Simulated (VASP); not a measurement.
Runs of VASP 6.6.1 on Pb. The structure is that of space group Pm-3m (No. 221), or close to it. The cells are those of the table. 

```csv
task,cell,cutoff (eV),gap on the mesh (eV),pressure (GPa)
electric field gradients,"a = 3.229 Å, 1 atom",520,none,0.9
single point,"a = 3.229 Å, 1 atom",520,none,0.9
electric field gradients,"a = 3.283 Å, 1 atom",520,none,-0.9
single point,"a = 3.256 Å, 1 atom",520,none,-0.1
relaxation of cell and atoms,"relaxed from a = 3.220 Å, 1 atom",600,none,0.0
electric field gradients,"a = 3.309 Å, 1 atom",520,none,-1.6
single point,"a = 3.201 Å, 1 atom",520,none,2.0
single point,"a = 3.309 Å, 1 atom",520,none,-1.6
single point,"a = 3.283 Å, 1 atom",520,none,-0.9
electric field gradients,"a = 3.201 Å, 1 atom",520,none,2.0
electric field gradients,"a = 3.201 Å, 1 atom",400,none,(a)
```

Alike in all rows: level PBE; potentials or basis VASP PAW PBE potentials, release 64 (Pb_d); no spin polarisation; k mesh 11 × 11 × 11; smearing fermi-dirac 0.08 eV.

Fill in the values left out.

(a) 1.9.

Caveats: spin-orbit coupling is left out, which moves the levels of the heavy elements.

A k mesh can miss the band edges, and the runs leave out spin-orbit coupling on Pb.

A gap of «none» marks levels without a gap at the run's occupations.

Time and hardware: 11 timed runs behind this needed 16 to 44 s of wall time each (median 18 s), on one MPI rank of AMD EPYC 7R43 (Zen 3). For example: PBE single point (5 runs), 16 to 23 s each; PBE cell relaxation, 44 s. Launch command: `mpirun -np 1 vasp_std > vasp.out`. The times give a sense of scale, and aren't a controlled comparison. The hosts were shared with other jobs.
